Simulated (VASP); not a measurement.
# H2CS3 in VASP: single point with PBE+D3(BJ)

Aim: the single point of H2CS3 with PBE+D3(BJ).

Everything below comes from runs of VASP 6.6.1. Logs are shortened: lines on timing, memory, paths and dates and some standing lists are left out, and cuts for length are marked.

**1. The cell of the first run**

The cell holds a disordered packing, 36 atoms: a = 9.158 Å, b = 9.158 Å, c = 9.158 Å, α = 90.00°, β = 90.00°, γ = 90.00°.

**2. Single point, PBE+D3(BJ)**

The input, INCAR:

```
SYSTEM = H2CS3
PREC = Accurate
ENCUT = 1000
EDIFF = 1E-6
ISMEAR = -1
SIGMA = 0.05
LREAL = Auto
LASPH = .True.
NELM = 120
ALGO = Normal
ISIF = 2
LWAVE = .False.
LCHARG = .False.
GGA = PE
IVDW = 12
NBANDS = 96
GGA_COMPAT = .False.
```

The input, KPOINTS:

```
regular mesh
0
Gamma
  1 1 1
  0 0 0
```

The input, POSCAR:

```
H2CS3
1.0
    9.1577140000      0.0000000000      0.0000000000
    0.0000000000      9.1577140000      0.0000000000
    0.0000000000      0.0000000000      9.1577140000
S H C
18 12 6
Direct
    0.2810407798      0.3672975934      0.6207756793
    0.0732755422      0.1014587142      0.4382148579
    0.8741226767      0.4869088643      0.1856045381
    0.9283475574      0.3153058968      0.7904954569
    0.5411137579      0.2992330069      0.9124929626
    0.4146151610      0.9122243813      0.6648546792
    0.5254710457      0.7543081380      1.0598937475
    0.7627895908      0.7183873561      0.8180586257
    0.7066196300      0.1999570005      0.4845921437
    0.4531774919      0.1004970809      0.2780499158
    0.2377485845      0.7370792469      0.3050213731
    0.2900241714      0.4231833792      0.1813896379
    0.7656614522      0.8237589773      0.3936017650
    0.5773825027      0.5536458426      0.4824615293
   -0.1055104310      0.0065756623      1.0664152527
    0.2146113045      0.0689461866      0.9666478548
    0.1879302068      0.6681327861      0.9128112386
    0.0555256703      0.7253549351      0.6034147475
    0.2349840802      0.4211885202      0.4908868264
    0.3447569717      0.2518649244      0.5540441396
    0.0251771816      0.0209259600      0.3230450449
    0.0856135629      0.2221588417      0.3538210206
    0.9254158335      0.6158180279      0.1332554007
    0.9243675405      0.4137109949      0.0664991628
    0.9848673424      0.4403302268      0.7348206117
    0.8042190097      0.3829054097      0.8369887068
    0.4868231291      0.4355616653      0.8950395549
    0.5558202212      0.2814895550      0.7658071640
    0.3152689827      0.9885329331      0.5857495937
    0.5272483078      0.9929912055      0.6120488238
    0.6428382348      0.7359930597      0.9378661808
    0.5802440440      0.1513904604      0.3799338215
    0.2632466201      0.5800437706      0.2435506934
    0.6717399704      0.6876085633      0.4370923986
    0.0554612619      0.0376588712      1.0176422950
    0.1220354104      0.6978196616      0.7585109550
```

Potentials or basis: VASP PAW PBE potentials, release 64 (S, H_h, C_h).

Launch:

```sh
cat potpaw_PBE.64/S/POTCAR potpaw_PBE.64/H_h/POTCAR potpaw_PBE.64/C_h/POTCAR > POTCAR
mpirun -np 1 vasp_gam > vasp.out
```

OUTCAR:

```text
SYSTEM = H2CS3
   PREC = Accurate
   ENCUT = 1000
   EDIFF = 1E-6
   ISMEAR = -1
   LREAL = Auto
   LASPH = .True.
   NELM = 120
   ISIF = 2
   GGA = PE
   IVDW = 12
 IVDW          = 12

 ion  position               nearest neighbor table
   1  0.281  0.367  0.621-  20 1.35  19 1.36
   2  0.073  0.101  0.438-  22 1.35  21 1.36
   3  0.874  0.487  0.186-  23 1.36  24 1.36
   4  0.928  0.315  0.790-  25 1.36  26 1.36
   5  0.541  0.299  0.912-  27 1.35  28 1.36
   6  0.415  0.912  0.665-  29 1.36  30 1.36
   7  0.525  0.754  0.060-  31 1.56
   8  0.763  0.718  0.818-  31 1.56
   9  0.707  0.200  0.485-  32 1.57
  10  0.453  0.100  0.278-  32 1.56
  11  0.238  0.737  0.305-  33 1.56
  12  0.290  0.423  0.181-  33 1.56
[... 16 lines left out ...]
  29  0.315  0.989  0.586-   6 1.36
  30  0.527  0.993  0.612-   6 1.36
  31  0.643  0.736  0.938-   7 1.56   8 1.56
  32  0.580  0.151  0.380-  10 1.56   9 1.57
  33  0.263  0.580  0.244-  11 1.56  12 1.56
  34  0.672  0.688  0.437-  14 1.56  13 1.57
  35  0.055  0.038  0.018-  16 1.56  15 1.57
  36  0.122  0.698  0.759-  17 1.56  18 1.57

  LATTYP: Found a simple cubic cell.
 ALAT       =     9.1577140000

  Lattice vectors:

 A1 = (   9.1577140000,   0.0000000000,   0.0000000000)
 A2 = (   0.0000000000,   9.1577140000,   0.0000000000)
 A3 = (   0.0000000000,   0.0000000000,   9.1577140000)

Analysis of symmetry for initial positions (statically):
=====================================================================
 Subroutine PRICEL returns:
 Original cell was already a primitive cell.

 Routine SETGRP: Setting up the symmetry group for a
 simple cubic supercell.

 Subroutine GETGRP returns: Found  1 space group operations
 (whereof  1 operations were pure point group operations)
 out of a pool of 48 trial point group operations.

The static configuration has the point symmetry C_1 .

Analysis of symmetry for dynamics (positions and initial velocities):
=====================================================================
 Subroutine PRICEL returns:
 Original cell was already a primitive cell.

 Routine SETGRP: Setting up the symmetry group for a
 simple cubic supercell.

 Subroutine GETGRP returns: Found  1 space group operations
 (whereof  1 operations were pure point group operations)
 out of a pool of 48 trial point group operations.

The dynamic configuration has the point symmetry C_1 .

 Subroutine INISYM returns: Found  1 space group operations
 (whereof  1 operations are pure point group operations),
 and found     1 'primitive' translations

----------------------------------------------------------------------------------------

                                     Primitive cell

  volume of cell :     768.0000

  direct lattice vectors                    reciprocal lattice vectors
     9.157714000  0.000000000  0.000000000     0.109197557  0.000000000  0.000000000
     0.000000000  9.157714000  0.000000000     0.000000000  0.109197557  0.000000000
     0.000000000  0.000000000  9.157714000     0.000000000  0.000000000  0.109197557

  length of vectors
     9.157714000  9.157714000  9.157714000     0.109197557  0.109197557  0.109197557

  position of ions in fractional coordinates (direct lattice)
     0.281040780  0.367297593  0.620775679
     0.073275542  0.101458714  0.438214858
     0.874122677  0.486908864  0.185604538
     0.928347557  0.315305897  0.790495457
     0.541113758  0.299233007  0.912492963
     0.414615161  0.912224381  0.664854679
[... 28 lines left out ...]
     0.055461262  0.037658871  0.017642295
     0.122035410  0.697819662  0.758510955

  ion indices of the primitive-cell ions
   primitive index   ion index
                 1           1
                 2           2
                 3           3
                 4           4
                 5           5
                 6           6
[... 28 lines left out ...]
                35          35
                36          36

----------------------------------------------------------------------------------------

 KPOINTS: regular mesh

Automatic generation of k-mesh.
 Grid dimensions read from file:
 generate k-points for:    1    1    1

 Generating k-lattice:

  Cartesian coordinates                     Fractional coordinates (reciprocal lattice)
     0.109197557  0.000000000  0.000000000     1.000000000  0.000000000  0.000000000
     0.000000000  0.109197557  0.000000000     0.000000000  1.000000000  0.000000000
     0.000000000  0.000000000  0.109197557     0.000000000  0.000000000  1.000000000

  Length of vectors
     0.109197557  0.109197557  0.109197557

  Shift w.r.t. Gamma in fractional coordinates (k-lattice)
     0.000000000  0.000000000  0.000000000

 Subroutine IBZKPT returns following result:
 ===========================================

 Found      1 irreducible k-points:

 Following reciprocal coordinates:
            Coordinates               Weight
  0.000000  0.000000  0.000000      1.000000
   k-points           NKPTS =      1   k-points in BZ     NKDIM =      1   number of bands    NBANDS=     96
   number of dos      NEDOS =    301   number of ions     NIONS =     36
   total plane-waves  NPLWV = 884736
   dimension x,y,z NGX =    96 NGY =   96 NGZ =   96
   dimension x,y,z NGXF=   192 NGYF=  192 NGZF=  192
   ions per type =              18  12   6
   NGX,Y,Z   is equivalent  to a cutoff of  17.43, 17.43, 17.43 a.u.
   NGXF,Y,Z  is equivalent  to a cutoff of  34.86, 34.86, 34.86 a.u.
 SYSTEM =  H2CS3
   PREC   = accura    normal or accurate (medium, high low for compatibility)
   ISTART =      0    job   : 0-new  1-cont  2-samecut
   ICHARG =      2    charge: 1-file 2-atom 10-const
   ISPIN  =      1    spin polarized calculation?
   LNONCOLLINEAR =      F non collinear calculations
   LSORBIT =      F    spin-orbit coupling
   LASPH  =      T    aspherical Exc in radial PAW
   ENCUT  = 1000.0 eV  73.50 Ry    8.57 a.u.  23.61 23.61 23.61*2*pi/ulx,y,z
   NELM   =    120;   NELMIN=  2; NELMDL= -5     # of ELM steps
   EDIFF  = 0.1E-05   stopping-criterion for ELM
   LREAL  =      T    real-space projection
   EDIFFG = 0.1E-04   stopping-criterion for IOM
   NSW    =      0    number of steps for IOM
   IBRION =     -1    ionic relax: 0-MD 1-quasi-New 2-CG
   NFREE  =      0    steps in history (QN), initial steepest desc. (CG)
   ISIF   =      2    stress and relaxation
   ISYM   =      2    0-nonsym 1-usesym 2-fastsym
   POTIM  = 0.5000    time-step for ionic-motion
   TEBEG  =    0.0;   TEEND  =   0.0 temperature during run
   PSTRESS=    0.0 pullay stress
   NELECT =     144.0000    total number of electrons
   NUPDOWN=      -1.0000    fix difference up-down
   EMIN   =  10.00;   EMAX   =-10.00  energy-range for DOS
   EFERMI =   0.00;   METHOD = LEGACY
   ISMEAR =    -1;   SIGMA  =   0.05  broadening in eV -4-tet -1-fermi 0-gaus
   EFERMI_NEDOS =   21; number of points for ismear=-14 and -15
   IALGO  =     38    algorithm
   IMIX   =      4    mixing-type and parameters
     AMIX     =   0.40;   BMIX     =  1.00
     AMIX_MAG =   1.60;   BMIX_MAG =  1.00
  volume/ion in A,a.u.               =      21.33       143.96
  Fermi-wavevector in a.u.,A,eV,Ry     =   0.937005  1.770683 11.945622  0.877978
  Thomas-Fermi vector in A             =   2.064072
   LORBIT       =      0    0 simple, 1 ext, 2 COOP (PROOUT), +10 PAW based schemes
   GGA     = PE    functional components
   LHFCALC =     F    Hartree Fock is set to
   AEXX    =    0.0000 exact exchange contribution
   IVDW    =    12    specifies the selected vdW correction
   LEPSILON=     F    determine dielectric tensor
   LRPA    =     F    only Hartree local field effects (RPA)
 non-spin polarized calculation
  energy-cutoff  :     1000.00
  volume of cell :      768.00
 maximum number of plane-waves:     27590
 NGX is ok and might be reduce to    96
   NGX = 47   NGY = 47   NGZ = 47

 number of electron     143.9999999 magnetization

 Free energy of the ion-electron system (eV)
  ---------------------------------------------------
  ext. energy  EPLUGINS =         0.00000000
  ---------------------------------------------------
  free energy    TOTEN  =      -167.04214145 eV

  energy without entropy =     -167.04214145  energy(sigma->0) =     -167.04214145

 E-fermi :   0.7820     XC(G=0):  -7.2475

 val. band max:       -0.4489980848   @ k =   0.0000   0.0000   0.0000
 cond. band min:       2.0642274732   @ k =   0.0000   0.0000   0.0000
 fundamental gap:      2.5132255580
 Fermi energy:         0.7819612623

 k-point     1 :       0.0000    0.0000    0.0000
  band No.  band energies     occupation
      1     -16.0748      2.00000
      2     -15.9089      2.00000
      3     -15.8706      2.00000
      4     -15.8106      2.00000
      5     -15.7756      2.00000
      6     -15.6728      2.00000
[... 76 lines left out ...]
     83       2.9236      0.00000
     84       3.0085      0.00000
 [bands above 84 left out]

------------------------ aborting loop because EDIFF is reached ----------------------------------------

 Edisp (eV)   -4.23758

 E8    (eV) :    -1.3897

  FORCE on cell =-STRESS in cart. coord.  units (eV):
  Direction    XX          YY          ZZ          XY          YZ          ZX
  --------------------------------------------------------------------------------------
  -------------------------------------------------------------------------------------
  Total      -1.41963    -3.15222    -1.87602    -0.19922    -0.17332    -0.43955
  in kB      -2.96158    -6.57606    -3.91370    -0.41562    -0.36157    -0.91698
  external pressure =       -4.48 kB  Pullay stress =        0.00 kB

 VOLUME and BASIS-vectors are now :
 -----------------------------------------------------------------------------
  energy-cutoff  :     1000.00
  volume of cell :      768.00
      direct lattice vectors                 reciprocal lattice vectors
     9.157714000  0.000000000  0.000000000     0.109197557  0.000000000  0.000000000
     0.000000000  9.157714000  0.000000000     0.000000000  0.109197557  0.000000000
     0.000000000  0.000000000  9.157714000     0.000000000  0.000000000  0.109197557

 POSITION                                       TOTAL-FORCE (eV/Angst)
 -----------------------------------------------------------------------------------
      2.57369      3.36361      5.68489         0.001413     -0.033251     -0.156103
      0.67104      0.92913      4.01305        -0.043269     -0.000249     -0.169340
      8.00497      4.45897      1.69971         0.088798      0.110228     -0.148643
      8.50154      2.88748      7.23913        -0.031257      0.310399     -0.003701
      4.95537      2.74029      8.35635        -0.007963      0.100487     -0.209929
      3.79693      8.35389      6.08855         0.084640      0.198303     -0.111936
[... 28 lines left out ...]
      0.50790      0.34487      0.16156         0.000547      0.019603      0.001400
      1.11757      6.39043      6.94623         0.001120      0.011037      0.105985
 -----------------------------------------------------------------------------------
    total drift:                               -0.082985      0.041300     -0.049345

  FREE ENERGIE OF THE ION-ELECTRON SYSTEM (eV)
  ---------------------------------------------------
  free  energy   TOTEN  =      -171.2797222710 eV

  energy  without entropy=     -171.2797222709  energy(sigma->0) =     -171.27972227
```

Run time: 5.1 min. Hardware: 1 thread of Intel Xeon Platinum 8375C at 2.90GHz (Ice Lake), shared host; peak memory 1.4 GiB.

What came out:

| Item | Value |
| --- | --- |
| Free energy | -171.2797 eV |
| Pressure | -0.4 GPa |
| Largest force | 0.537 eV/Å |
| Band gap on the k mesh | 2.51 eV |
| Dispersion energy per atom | -0.118 eV |

Forces on the atoms (eV/Å):
```
S    0.001 -0.033 -0.156
S   -0.043  0.000 -0.169
S    0.089  0.110 -0.149
S   -0.031  0.310 -0.004
S   -0.008  0.100 -0.210
S    0.085  0.198 -0.112
S    0.234 -0.022 -0.247
S   -0.266  0.042  0.259
S   -0.230 -0.112 -0.231
S    0.231  0.083  0.211
S    0.023 -0.380 -0.155
S   -0.096  0.500  0.169
S   -0.194 -0.240  0.119
S    0.183  0.343 -0.088
S    0.247  0.060 -0.105
S   -0.272 -0.048  0.060
S   -0.148  0.050 -0.429
S    0.182 -0.041  0.317
H    0.049 -0.041  0.137
H   -0.057  0.066  0.050
H    0.055  0.105  0.109
H   -0.020 -0.075  0.049
H   -0.065 -0.219  0.080
H   -0.034  0.055  0.076
H   -0.122 -0.206  0.065
H    0.129 -0.121 -0.073
H    0.046 -0.100  0.017
H   -0.034 -0.013  0.196
H    0.081 -0.067  0.043
H   -0.128 -0.142  0.074
C    0.030 -0.037 -0.014
C    0.046 -0.007  0.001
C    0.021 -0.126  0.014
C    0.017 -0.023 -0.015
C    0.001  0.020  0.001
C    0.001  0.011  0.106
```

Caveat: the k points lie up to 0.69 Å⁻¹ apart.
